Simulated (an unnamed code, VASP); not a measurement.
**Co: VASP beside the unnamed code**

Contents of INCAR:

```
SYSTEM = Co
PREC     = Accurate       ! precision mode
ENCUT    = 520            ! plane-wave cutoff, eV
EDIFF    = 1E-7           ! SCF threshold, eV
ISMEAR   = -1             ! smearing method
SIGMA    = 0.1            ! smearing width, eV
LREAL    = .FALSE.        ! projectors in reciprocal space
LASPH    = .TRUE.         ! aspherical terms in the spheres
NELM     = 150            ! most SCF steps
ALGO     = Normal         ! electronic algorithm
ISIF     = 2              ! what is computed and relaxed
LWAVE    = .FALSE.        ! write WAVECAR
LCHARG   = .FALSE.        ! write CHGCAR
ISPIN    = 2              ! spin polarisation
MAGMOM   = 1.7 1.7 1.7 1.7 1.7 1.7 ! initial moments
LORBIT   = 11             ! projections on sites
LMAXMIX  = 4              ! l up to which the mixer works
LDIPOL   = .TRUE.       
IDIPOL   = 3            
DIPOL    = 0.5 0.5 0.500
GGA      = PE             ! functional
NBANDS   = 40             ! bands
```

KPOINTS

```
Automatic mesh
0
G
  15 15 1
  0 0 0
```

Contents of POSCAR:

```
Co
1.0
    2.4930397870      0.0000000000      0.0000000000
   -1.2465198935      2.1590357882      0.0000000000
    0.0000000000      0.0000000000     26.0923000000
Co
6
Direct
    0.8333333330      0.1666666670      0.3066034082
    0.1666666670      0.8333333330      0.3839620449
    0.8333333330      0.1666666670      0.4613206816
    0.1666666670      0.8333333330      0.5386793184
    0.8333333330      0.1666666670      0.6160379551
    0.1666666670      0.8333333330      0.6933965918
```

Input for the unnamed code:

```yaml
crystal:
  lattice:
    - [2.493039787, 0.0, 0.0]
    - [-1.2465198935, 2.1590357882, 0.0]
    - [0.0, 0.0, 26.0923]
  atoms:
    - { symbol: Co, position: [0.833333333, 0.166666667, 0.3066034082], spin: 1.7 }
    - { symbol: Co, position: [0.166666667, 0.833333333, 0.3839620449], spin: 1.7 }
    - { symbol: Co, position: [0.833333333, 0.166666667, 0.4613206816], spin: 1.7 }
    - { symbol: Co, position: [0.166666667, 0.833333333, 0.5386793184], spin: 1.7 }
    - { symbol: Co, position: [0.833333333, 0.166666667, 0.6160379551], spin: 1.7 }
    - { symbol: Co, position: [0.166666667, 0.833333333, 0.6933965918], spin: 1.7 }
magnetization:
  spin_polarized: true
kpoints:
  mp_grid: { grid: [15, 15, 1] }
scf:
  occupations: { method: fermi_dirac, width: 0.1 }
hamiltonian:
  xc: pbe
  pseudopotentials: { kind: paw }
output:
  forces: true
  stress: true
  eigenvalues: true
  populations: true
efield:
  axis: 3
  amplitude: 0
  dipole_correction: true
```

Alike in both runs: task single point; functional PBE; k mesh 15 × 15 × 1; occupations fermi-dirac, width 0.1 eV; collinear spin.

|  | VASP | unnamed code |
| --- | --- | --- |
| version | VASP 6.6.1 | unnamed code |
| potentials or method | VASP PAW PBE potentials, release 64 (Co) | PAW with the unnamed code's default frozen-core files, scalar-relativistic |
| plane-wave cutoff (eV) | 520 | 420 |
| valence electrons in the cell | 54 | 102 |

VASP gave:

```
rms of the force components (eV/Å)                            : 0.178
net moment per atom (μB)                                      : 1.65
size of the moment on the site where the two differ most (μB) : 1.66
```

Task: Which values does the unnamed code return?

Result: rms of the force components (eV/Å): 0.176; net moment per atom (μB): 1.66; size of the moment on the site where the two differ most (μB): 1.72.

Site moments also hang on the region over which each program counts them. Atom by atom the forces differ by 0.009 eV/Å (rms over components). The functional is the same, so the differences come from potentials, cutoffs and numerics. VASP's potentials hold 54 valence electrons a cell and the unnamed code's 102, so a difference there can come from the potentials and not from the codes.

How long it took:

|  | VASP | unnamed code |
| --- | --- | --- |
| wall time | not given | 31 s |
| run on | 1 core | 3 threads |
| processor | AMD EPYC 9R45 (Zen 5) | Intel Xeon Platinum 8488C (Sapphire Rapids) |
| launch command | `mpirun -np 1 vasp_std > vasp.out` | `dft run input.yaml --threads 3 --pin off --max-ram 9216MiB --backend cpu --events-out ev --progress --plain --runs-dir out` |

Each run was timed once on a host shared with other jobs, which can slow it. A run may also have computed things that aren't shown. The unnamed code was a development build. These times show the scale of the cost.
